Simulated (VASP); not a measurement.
Write the native input for VASP 6.6.1 that does the following.

| Property | Result |
| --- | --- |
| Task | electric field gradients |
| Functional | PBEsol |
| Potentials or basis | VASP PAW PBE potentials, release 64 (Sb) |
| Cutoff | 400 eV |
| k mesh | 9 × 9 × 9 |
| Occupations | fermi-dirac, width 0.05 eV |
| Spin | no spin polarisation |
| Dipole correction | no |
| Further INCAR settings | ALGO = Normal; EDIFF = 1e-08; NBANDS = 12 |

The structure of Sb lies in POSCAR:

```
Sb
1.0
    2.1721063353      1.2540661774      3.7440000000
   -2.1721063353      1.2540661774      3.7440000000
    0.0000000000     -2.5081323547      3.7440000000
Sb
2
Direct
    0.2336400000      0.2336400000      0.2336400000
    0.7663600000      0.7663600000      0.7663600000
```

This cell differs from its parent crystal: equal xx and yy strain of +1 %.

The input as run:

INCAR

```
  PREC = Accurate
  ENCUT = 400
  EDIFF = 1E-8
  ISMEAR = -1
  SIGMA = 0.05
  LREAL = False
  LASPH = True
  NELM = 120
  ALGO = Normal
  ISIF = 2
  LWAVE = False
  LCHARG = False
  GGA = PS
  LEFG = True
  NBANDS = 12
  GGA_COMPAT = False
```

KPOINTS

```
regular mesh
0
Gamma
  9 9 9
```

Potentials or basis: VASP PAW PBE potentials, release 64 (Sb).

Command:

```console
$ cat potpaw_PBE.64/Sb/POTCAR > POTCAR
$ mpirun -np 1 vasp_std > vasp.out
```

It gave:

The pressure is -0.6 GPa and the largest force is 0.110 eV/Å. The largest electric field gradient by atom is Sb -46.0 V/Å².

Caveat: the cell differs from its parent crystal (equal xx and yy strain of +1 %); without QUAD_EFG the Cq values of the log hold for a quadrupole moment of 1 mb, not for the nuclei; the PAW data sets were made with another functional, which shifts forces and pressure a little.

It took 44 s on 1 thread of Intel(R) Xeon(R) Processor (Emerald Rapids), on a shared host, peak memory 0.18 GiB.
